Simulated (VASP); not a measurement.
Input of a VASP 6.6.1 run:

The input INCAR:

```
  PREC = Accurate
  ENCUT = 600
  EDIFF = 1E-6
  ISMEAR = 0
  SIGMA = 0.1
  LREAL = False
  LASPH = True
  NELM = 200
  ALGO = Normal
  ISIF = 2
  LWAVE = False
  LCHARG = False
  ISPIN = 2
  MAGMOM = 0.78
  LORBIT = 11
  LMAXMIX = 4
  GGA = CA
  NBANDS = 15
  GGA_COMPAT = False
```

KPOINTS

```
regular mesh
0
Gamma
  20 20 20
```

The input POSCAR:

```
Ni
1.0
    0.0000000000      1.7121890659      1.7121890659
    1.7121890659      0.0000000000      1.7121890659
    1.7121890659      1.7121890659      0.0000000000
Ni
1
Direct
    0.0000000000      0.0000000000      0.0000000000
```

Potentials or basis: VASP PAW LDA potentials, release 64 (Ni).

Launch:

```console
$ cat potpaw_LDA.64/Ni/POTCAR > POTCAR
$ mpirun -np 1 vasp_std > vasp.out
```

Question: Predict the net moment.

Answer: 0.60 μB per cell.

Question: Estimate the site moments.

Answer: Ni +0.60 μB.

Question: Predict the pressure.

Answer: -0.3 GPa.

Time and hardware: the LDA single point behind this needed 56 s of wall time on one MPI rank of Intel Xeon 8481C. The host was shared with other jobs, which can slow a run.
